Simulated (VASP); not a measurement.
Co2O: single point with r2SCAN

The system is Co2O.

```
Co O
1.0
     2.80587    0.00000    0.00000
     0.00000    4.52873    0.00000
     0.00000    0.00000    4.27179
Co O
4 2
Direct
  0.00000 0.32500 0.26100
  0.50000 0.17500 0.76100
  0.00000 0.67500 0.73900
  0.50000 0.82500 0.23900
  0.00000 0.00000 0.00000
  0.50000 0.50000 0.50000
```

- Program: VASP 6.6.1
- Task: single point
- Functional: r2SCAN
- Potentials or basis: VASP PAW PBE potentials, release 64 (Co_sv, O)
- Cutoff: 770 eV
- k mesh: 6 × 4 × 4
- Occupations: fermi-dirac, width 0.1 eV
- Spin: no spin polarisation
- Dipole correction: no
- Further INCAR settings: ALGO = Normal; EDIFF = 1e-06; NBANDS = 49; ISYM = 0

| Quantity | Value |
| --- | --- |
| Pressure | 12.4 GPa |
| Largest force | 0.470 eV/Å |
| Band gap on the k mesh | zero (bands 40 and 41 overlap by 0.34 eV) |

Forces on the atoms (eV/Å):
```
Co   0.000 -0.151 -0.445
Co   0.000  0.151 -0.445
Co   0.000  0.151  0.445
Co   0.000 -0.151  0.445
O    0.000  0.000  0.000
O    0.000  0.000  0.000
```

Stress tensor (GPa, compression positive):
```
 7.24  0.00  0.00
 0.00 20.57  0.00
 0.00  0.00  9.52
```

Levels at points of the mesh, in eV from the Fermi level:
```
           k point  band 37  band 38  band 39  band 40  band 41  band 42  band 43  band 44
(0.00, 0.00, 0.00)    -0.57    -0.40    -0.39    -0.33     0.17     0.36     0.45     0.46
(0.50, 0.00, 0.00)    -0.50    -0.50    -0.25    -0.25    -0.06    -0.06     0.68     0.68
(0.00, 0.50, 0.00)    -0.92    -0.92    -0.64    -0.64     0.31     0.31     0.87     0.87
(0.50, 0.50, 0.00)    -0.34    -0.34    -0.21    -0.21    -0.16    -0.16     0.52     0.52
(0.00, 0.00, 0.50)    -0.85    -0.85    -0.49    -0.49    -0.08    -0.08     0.81     0.81
(0.50, 0.00, 0.50)    -0.71    -0.71    -0.20    -0.20     0.26     0.26     1.01     1.01
(0.00, 0.50, 0.50)    -0.93    -0.93    -0.75    -0.75     0.31     0.31     0.95     0.95
(0.50, 0.50, 0.50)    -0.60    -0.60    -0.25    -0.25     0.45     0.45     0.54     0.54
```

Run time: 17 min on 1 thread of Intel(R) Xeon(R) Platinum 8259CL CPU @ 2.50GHz (Skylake/Cascade Lake) (shared host), peak memory 0.33 GiB.

Caveat: the k points lie up to 0.37 Å⁻¹ apart; the PAW data sets were made with another functional, which shifts forces and pressure a little; the run has no spin polarisation. Spin polarisation is off, so any magnetic state and its effect on volume and gap are missing.
